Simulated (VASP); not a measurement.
# H4C in VASP: further runs

H4C is run at these levels: PBE+D3(BJ); tasks: single point, relaxation of the atoms.

Everything below comes from runs of VASP 6.6.1. Logs are shortened: lines on timing, memory, paths and dates and some standing lists are left out, and cuts for length are marked.

## 1. The cell of the first run

The cell holds a disordered packing, 40 atoms: a = 7.958 Å, b = 7.958 Å, c = 7.958 Å, α = 90.00°, β = 90.00°, γ = 90.00°.

## 2. Single point, PBE+D3(BJ)

Input file INCAR:

```
SYSTEM = H4C
PREC     = Accurate       ! precision mode
ENCUT    = 520            ! plane-wave cutoff, eV
EDIFF    = 1E-6           ! SCF threshold, eV
ISMEAR   = -1             ! smearing method
SIGMA    = 0.05           ! smearing width, eV
LREAL    = Auto         
LASPH    = .True.         ! aspherical terms in the spheres
NELM     = 120            ! most SCF steps
ALGO     = Normal         ! electronic algorithm
ISIF     = 2              ! what is computed and relaxed
LWAVE    = .False.        ! write WAVECAR
LCHARG   = .False.        ! write CHGCAR
GGA      = PE             ! functional
IVDW     = 12             ! dispersion correction
NBANDS   = 58             ! bands
GGA_COMPAT= .False.
```

Input file KPOINTS:

```
Automatic mesh
0
Gamma
  1 1 1
  0 0 0
```

Input file POSCAR:

```
H4C
1.0
    7.9581140000      0.0000000000      0.0000000000
    0.0000000000      7.9581140000      0.0000000000
    0.0000000000      0.0000000000      7.9581140000
C H
8 32
Direct
    0.2991412287      0.4440499344      0.0907375793
    0.7205601729      0.3770491350      0.3346018919
    0.7814665636      0.8728198666      0.3209554425
    0.7689887328      0.0832358018      0.9392175081
    0.9419568506      0.6806386538      0.9542084971
    0.2220877962      0.0257221749      0.1569592997
    0.4430069738      0.8206969641      0.7271069502
    0.1409253499      0.2946678070      0.5679235055
    0.3929197295      0.3475949201      0.1412017973
    0.3645336068      0.5555838984      0.0549753371
    0.1813118033      0.4805032951      0.1706685780
    0.2583526700      0.4015524281     -0.0353727026
    0.7791293264      0.4519538172      0.2268502311
    0.7433545184      0.4097453241      0.4815839532
    0.7571266257      0.2449198390      0.3102116909
    0.5971892335      0.4208157863      0.3111415594
    0.7297708980      0.7743543257      0.4161287461
    0.8751194064      0.8131197920      0.2550227353
    0.8376356509      1.0008527146      0.3587533428
    0.6657356253      0.8853102632      0.2399814830
    0.7204847782      0.0395194138      0.8272311756
    0.8474369681      0.2048098331      0.8962299359
    0.8593493383     -0.0085447381      0.9615720509
    0.7070770788      0.1237227816      1.0565066045
    1.0733196333      0.6494629255      0.9020101999
    0.9492198780      0.7276975424      1.0867147668
    0.8406640066      0.5969379177      0.9503005360
    0.9164608599      0.8025268298      0.8909523035
    0.1276307427      0.0336763208      0.2589683938
    0.1710958149      0.0794409329      0.0307987546
    0.3091687302     -0.0923836979      0.1525487069
    0.3178139946      0.1359115992      0.1903843046
    0.4811315847      0.9308109937      0.6509833863
    0.4615792134      0.6928526030      0.6660246385
    0.3186182053      0.8309632157      0.7582072838
    0.5135513264      0.8279348599      0.8339915714
    0.0858243549      0.1728047625      0.5194949457
    0.2433365493      0.2247768755      0.6426397008
    0.0378355977      0.3360972210      0.6623051643
    0.1704675253      0.4050331523      0.4943130998
```

Potentials or basis: VASP PAW PBE potentials, release 64 (C, H).

Launch:

```console
> cat potpaw_PBE.64/C/POTCAR potpaw_PBE.64/H/POTCAR > POTCAR
> mpirun -np 1 vasp_gam > vasp.out
```

OUTCAR:

```text
SYSTEM = H4C
   PREC = Accurate
   ENCUT = 520
   EDIFF = 1E-6
   ISMEAR = -1
   LREAL = Auto
   LASPH = .True.
   NELM = 120
   ISIF = 2
   GGA = PE
   IVDW = 12
 IVDW          = 12

 ion  position               nearest neighbor table
   1  0.299  0.444  0.091-  10 1.07  12 1.11   9 1.14  11 1.17
   2  0.721  0.377  0.335-  16 1.06  15 1.11  13 1.14  14 1.21
   3  0.781  0.873  0.321-  18 1.03  20 1.13  19 1.15  17 1.16
   4  0.769  0.083  0.939-  21 1.03  23 1.04  24 1.10  22 1.20
   5  0.942  0.681  0.954-  27 1.05  28 1.11  26 1.12  25 1.15
   6  0.222  0.026  0.157-  29 1.11  30 1.16  31 1.17  32 1.19
   7  0.443  0.821  0.727-  36 1.02  35 1.02  33 1.11  34 1.14
   8  0.141  0.295  0.568-  40 1.08  37 1.13  38 1.15  39 1.16
   9  0.393  0.348  0.141-   1 1.14
  10  0.365  0.556  0.055-   1 1.07
  11  0.181  0.481  0.171-   1 1.17
  12  0.258  0.402  0.965-   1 1.11
  13  0.779  0.452  0.227-   2 1.14
  14  0.743  0.410  0.482-   2 1.21
[... 24 lines left out ...]
  39  0.038  0.336  0.662-   8 1.16
  40  0.170  0.405  0.494-   8 1.08

  LATTYP: Found a simple cubic cell.
 ALAT       =     7.9581140000

  Lattice vectors:

 A1 = (   7.9581140000,   0.0000000000,   0.0000000000)
 A2 = (   0.0000000000,   7.9581140000,   0.0000000000)
 A3 = (   0.0000000000,   0.0000000000,   7.9581140000)

Analysis of symmetry for initial positions (statically):
=====================================================================
 Subroutine PRICEL returns:
 Original cell was already a primitive cell.

 Routine SETGRP: Setting up the symmetry group for a
 simple cubic supercell.

 Subroutine GETGRP returns: Found  1 space group operations
 (whereof  1 operations were pure point group operations)
 out of a pool of 48 trial point group operations.

The static configuration has the point symmetry C_1 .

Analysis of symmetry for dynamics (positions and initial velocities):
=====================================================================
 Subroutine PRICEL returns:
 Original cell was already a primitive cell.

 Routine SETGRP: Setting up the symmetry group for a
 simple cubic supercell.

 Subroutine GETGRP returns: Found  1 space group operations
 (whereof  1 operations were pure point group operations)
 out of a pool of 48 trial point group operations.

The dynamic configuration has the point symmetry C_1 .
[... 147 lines left out ...]
   LSORBIT =      F    spin-orbit coupling
   LASPH  =      T    aspherical Exc in radial PAW
   ENCUT  =  520.0 eV  38.22 Ry    6.18 a.u.  14.80 14.80 14.80*2*pi/ulx,y,z
   NELM   =    120;   NELMIN=  2; NELMDL= -5     # of ELM steps
   EDIFF  = 0.1E-05   stopping-criterion for ELM
   LREAL  =      T    real-space projection
   EDIFFG = 0.1E-04   stopping-criterion for IOM
   NSW    =      0    number of steps for IOM
[... 5 lines left out ...]
   TEBEG  =    0.0;   TEEND  =   0.0 temperature during run
   PSTRESS=    0.0 pullay stress
   NELECT =      64.0000    total number of electrons
   NUPDOWN=      -1.0000    fix difference up-down
   EMIN   =  10.00;   EMAX   =-10.00  energy-range for DOS
   EFERMI =   0.00;   METHOD = LEGACY
   ISMEAR =    -1;   SIGMA  =   0.05  broadening in eV -4-tet -1-fermi 0-gaus
   EFERMI_NEDOS =   21; number of points for ismear=-14 and -15
   IALGO  =     38    algorithm
   IMIX   =      4    mixing-type and parameters
     AMIX     =   0.40;   BMIX     =  1.00
     AMIX_MAG =   1.60;   BMIX_MAG =  1.00
  volume/ion in A,a.u.               =      12.60        85.03
  Fermi-wavevector in a.u.,A,eV,Ry     =   0.822858  1.554975  9.212431  0.677095
  Thomas-Fermi vector in A             =   1.934266
   LORBIT       =      0    0 simple, 1 ext, 2 COOP (PROOUT), +10 PAW based schemes
   GGA     = PE    functional components
   LHFCALC =     F    Hartree Fock is set to
   AEXX    =    0.0000 exact exchange contribution
   IVDW    =    12    specifies the selected vdW correction
   LEPSILON=     F    determine dielectric tensor
   LRPA    =     F    only Hartree local field effects (RPA)
 non-spin polarized calculation
  energy-cutoff  :      520.00
  volume of cell :      504.00
 maximum number of plane-waves:      6759
 NGX is ok and might be reduce to    60

 number of electron      64.0000000 magnetization

 Free energy of the ion-electron system (eV)
  ---------------------------------------------------
  ext. energy  EPLUGINS =         0.00000000
  ---------------------------------------------------
  free energy    TOTEN  =      -188.61140755 eV

  energy without entropy =     -188.61140755  energy(sigma->0) =     -188.61140755

 E-fermi :  -4.6709     XC(G=0):  -5.5439

 val. band max:       -5.9054960776   @ k =   0.0000   0.0000   0.0000
 cond. band min:       0.4505797030   @ k =   0.0000   0.0000   0.0000
 fundamental gap:      6.3560757806
 Fermi energy:        -4.6709267185

 k-point     1 :       0.0000    0.0000    0.0000
  band No.  band energies     occupation
      1     -15.3935      2.00000
      2     -15.1839      2.00000
      3     -14.9519      2.00000
      4     -14.8747      2.00000
      5     -14.8420      2.00000
      6     -14.7478      2.00000
[... 36 lines left out ...]
     43       3.5343      0.00000
     44       3.7894      0.00000
 [bands above 44 left out]

------------------------ aborting loop because EDIFF is reached ----------------------------------------

 Edisp (eV)   -1.04771

 E8    (eV) :    -0.2164

  FORCE on cell =-STRESS in cart. coord.  units (eV):
  Direction    XX          YY          ZZ          XY          YZ          ZX
  --------------------------------------------------------------------------------------
  -------------------------------------------------------------------------------------
  Total      -0.34983    -8.97078    -4.63350     0.11116     2.13816     4.00002
  in kB      -1.11209   -28.51744   -14.72955     0.35338     6.79704    12.71574
  external pressure =      -14.79 kB  Pullay stress =        0.00 kB

 VOLUME and BASIS-vectors are now :
 -----------------------------------------------------------------------------
  energy-cutoff  :      520.00
  volume of cell :      504.00
      direct lattice vectors                 reciprocal lattice vectors
     7.958114000  0.000000000  0.000000000     0.125657913  0.000000000  0.000000000
     0.000000000  7.958114000  0.000000000     0.000000000  0.125657913  0.000000000
     0.000000000  0.000000000  7.958114000     0.000000000  0.000000000  0.125657913

 POSITION                                       TOTAL-FORCE (eV/Angst)
 -----------------------------------------------------------------------------------
      2.38060      3.53380      0.72210        -0.842205     -0.691772      0.156891
      5.73430      3.00060      2.66280         1.749559      0.838985      1.093556
      6.21900      6.94600      2.55420        -2.811846      0.657285      1.715454
      6.11970      0.66240      7.47440         2.357553      4.341693      0.636831
      7.49620      5.41660      7.59370         2.801677      2.777645      0.259090
      1.76740      0.20470      1.24910         2.369034      1.996988     -0.489055
[... 32 lines left out ...]
      0.30110      2.67470      5.27070         1.290774     -0.366121     -0.758439
      1.35660      3.22330      3.93380         0.402676     -0.371328     -0.674005
 -----------------------------------------------------------------------------------
    total drift:                                0.016596     -0.001729      0.019842

  FREE ENERGIE OF THE ION-ELECTRON SYSTEM (eV)
  ---------------------------------------------------
  free  energy   TOTEN  =      -189.6591220039 eV

  energy  without entropy=     -189.6591220039  energy(sigma->0) =     -189.65912200
```

OSZICAR:

```text
N       E                     dE             d eps       ncg     rms          rms(c)
DAV:   1     0.340927095369E+03    0.34093E+03   -0.27238E+04   116   0.910E+02
DAV:   2    -0.151874751021E+03   -0.49280E+03   -0.46590E+03   150   0.203E+02
DAV:   3    -0.210788654244E+03   -0.58914E+02   -0.58445E+02   152   0.723E+01
DAV:   4    -0.212803814889E+03   -0.20152E+01   -0.20099E+01   152   0.158E+01
DAV:   5    -0.212855133770E+03   -0.51319E-01   -0.51289E-01   152   0.239E+00    0.237E+01
DAV:   6    -0.191786846233E+03    0.21068E+02   -0.38005E+01   136   0.181E+01    0.112E+01
DAV:   7    -0.189309335482E+03    0.24775E+01   -0.68385E+00   152   0.790E+00    0.670E+00
DAV:   8    -0.188688296596E+03    0.62104E+00   -0.19548E+00   152   0.439E+00    0.251E+00
DAV:   9    -0.188596707131E+03    0.91589E-01   -0.26670E-01   144   0.156E+00    0.700E-01
DAV:  10    -0.188609205676E+03   -0.12499E-01   -0.52390E-02   136   0.745E-01    0.222E-01
DAV:  11    -0.188611403756E+03   -0.21981E-02   -0.26432E-03   136   0.240E-01    0.986E-02
DAV:  12    -0.188611548959E+03   -0.14520E-03   -0.11381E-03   136   0.169E-01    0.639E-02
DAV:  13    -0.188611468248E+03    0.80710E-04   -0.42026E-04   144   0.946E-02    0.387E-02
DAV:  14    -0.188611412028E+03    0.56220E-04   -0.13870E-04   136   0.480E-02    0.145E-02
DAV:  15    -0.188611409445E+03    0.25831E-05   -0.20031E-05   152   0.189E-02    0.733E-03
DAV:  16    -0.188611408304E+03    0.11412E-05   -0.17315E-06   120   0.736E-03    0.367E-03
DAV:  17    -0.188611407549E+03    0.75519E-06   -0.15866E-06   120   0.524E-03
   1 F= -.18965912E+03 E0= -.18965912E+03  d E =-.606920E-10
```

stdout:

```text
POSCAR found type information on POSCAR C H
 POSCAR found :  2 types and      40 ions
 scaLAPACK will be used
 LDA part: xc-table for (Slater+PW92), standard interpolation
 POSCAR, INCAR and KPOINTS ok, starting setup
 FFT: planning ... GRIDC
 FFT: planning ... GRID_SOFT
 FFT: planning ... GRID
 WAVECAR not read
 entering main loop
```

It took 1.9 min on 1 thread of Intel Xeon 8481C, shared host; peak memory 0.46 GiB.

Results:

```yaml
Free_energy: -189.6591 eV
Pressure: -1.5 GPa
Largest_force: 4.981 eV/Å
Band_gap_on_the_k_mesh: 6.36 eV
Dispersion_energy_per_atom: -0.026 eV
```

Forces on the atoms (eV/Å):
```
C   -0.842 -0.692  0.157
C    1.750  0.839  1.094
C   -2.812  0.657  1.715
C    2.358  4.342  0.637
C    2.802  2.778  0.259
C    2.369  1.997 -0.489
C    1.181 -0.949 -3.169
C   -1.329 -2.369  2.974
H   -1.224  1.130 -0.157
H    0.665  1.066  0.268
H    1.791 -0.837 -0.849
H   -0.275 -0.371  0.444
H    0.609 -0.251  1.646
H    0.301 -0.201 -2.850
H   -0.852  0.425  0.193
H   -1.806 -0.723 -0.009
H    1.111  1.744 -0.332
H    1.634 -1.161 -1.293
H   -1.110 -1.578  0.253
H    0.997  0.392  0.191
H   -2.305 -0.434 -1.628
H   -1.069 -1.763  0.684
H    1.492 -1.010  1.068
H   -0.621 -0.541 -0.806
H   -1.645 -0.445  0.790
H    0.521 -0.734 -0.713
H   -0.986 -1.393 -0.626
H   -0.380 -0.838 -0.240
H    0.257 -0.533 -0.500
H    0.443 -1.355  1.431
H   -1.735  1.335 -0.137
H   -1.359 -1.792 -0.236
H   -0.145 -0.587 -0.270
H    0.067  1.247  0.198
H   -2.809  0.313  0.646
H    1.632 -0.074  2.570
H    0.035  1.416 -0.950
H   -0.404  1.684 -0.528
H    1.291 -0.366 -0.758
H    0.403 -0.371 -0.674
```

Caveat: the k points lie up to 0.79 Å⁻¹ apart; the atoms stand as in a frame of molecular dynamics.

[end of part 1 of 3]
